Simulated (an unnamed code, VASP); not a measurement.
# Si3N: VASP beside the unnamed code

Contents of INCAR:

```
SYSTEM = Si3N
  PREC = Accurate
  ENCUT = 1000
  EDIFF = 1E-6
  ISMEAR = 0
  SIGMA = 0.05
  LREAL = .FALSE.
  LASPH = .TRUE.
  NELM = 120
  ALGO = Normal
  ISIF = 2
  LWAVE = .FALSE.
  LCHARG = .TRUE.
  LDIPOL = .TRUE.
  IDIPOL = 3
  DIPOL = 0.5 0.5 0.321
  GGA = PE
  IVDW = 12
  LELF = .TRUE.
  LVHAR = .TRUE.
  LVACPOTAV = .TRUE.
  NBANDS = 27
  GGA_COMPAT = .FALSE.
  NELMDL = -8
```

File KPOINTS:

```
regular mesh
0
G
  7 5 1
  0 0 0
```

POSCAR

```
Si3N
1.0
    3.8333442755      0.0000000000      0.0000000000
    0.0000000000      5.4211674636      0.0000000000
    0.0000000000      0.0000000000     22.4877586337
Si N
6 2
Direct
    0.5000000000      0.0000000000      0.1778745523
    0.0000000000      0.2500000000      0.1778745523
    0.0000000000      0.5038839981      0.2608672216
    0.5000000000      0.7461160019      0.2608672216
    0.5000000000      0.0086033066      0.3418641564
    0.0000000000      0.2413966934      0.3418641564
    0.5000000000      0.8419366399      0.4797169344
    0.5000000000      0.8419366399      0.5286324363
```

Input for the unnamed code:

```yaml
crystal:
  lattice:
    - [3.8333442755, 0.0, 0.0]
    - [0.0, 5.4211674636, 0.0]
    - [0.0, 0.0, 22.4877586337]
  atoms:
    - { symbol: Si, position: [0.5, 0.0, 0.1778745523] }
    - { symbol: Si, position: [0.0, 0.25, 0.1778745523] }
    - { symbol: Si, position: [0.0, 0.5038839981, 0.2608672216] }
    - { symbol: Si, position: [0.5, 0.7461160019, 0.2608672216] }
    - { symbol: Si, position: [0.5, 0.0086033066, 0.3418641564] }
    - { symbol: Si, position: [0.0, 0.2413966934, 0.3418641564] }
    - { symbol: "N", position: [0.5, 0.8419366399, 0.4797169344] }
    - { symbol: "N", position: [0.5, 0.8419366399, 0.5286324363] }
basis:
  ecutwfc: 420
kpoints:
  mp_grid: { grid: [7, 5, 1] }
hamiltonian:
  xc: pbe
  pseudopotentials: { kind: paw, paw: { folder: soft_1 } }
  dispersion: d3bj
scf:
  occupations: { method: gaussian, width: 0.05 }
output:
  forces: true
  eigenvalues: true
efield:
  axis: 3
  dipole_correction: true
  ramp_width: 0.04
```

Alike in both runs: task single point; functional PBE; dispersion D3(BJ); k mesh 7 × 5 × 1; occupations gaussian, width 0.05 eV; no spin polarisation.

|  | VASP | unnamed code |
| --- | --- | --- |
| version | VASP 6.6.1 | unnamed code |
| potentials or method | VASP PAW PBE potentials, release 64 (Si, N_h) | scalar-relativistic, plane waves, PAW |
| plane-wave cutoff (eV) | 1000 | 420 |
| valence electrons in the cell | 34 | 34 |

|  | VASP | unnamed code | unnamed code less VASP |
| --- | --- | --- | --- |
| gap on the k mesh at the Fermi level (eV) | none | none | - |
| rms of the force components (eV/Å) | 0.202 | 0.190 | -0.0122 |
| work function, face that differs most (eV) | 4.83 | 4.83 | -0.002 |

Atom by atom the forces differ by 0.023 eV/Å (rms over components). A gap of «none» marks a metal or a gap that the smearing closes.

Run times:

- unnamed code: 13 s of wall time on 1 thread of an Arm Neoverse V2, started by `dft run input.yaml --threads 1 --pin off --max-ram 3072MiB --backend cpu --events-out ev --progress --plain --runs-dir out`.

Each time is that of a single run on a host shared with other jobs, which can slow it. A run may also have computed things that aren't shown. The unnamed code was a development build.
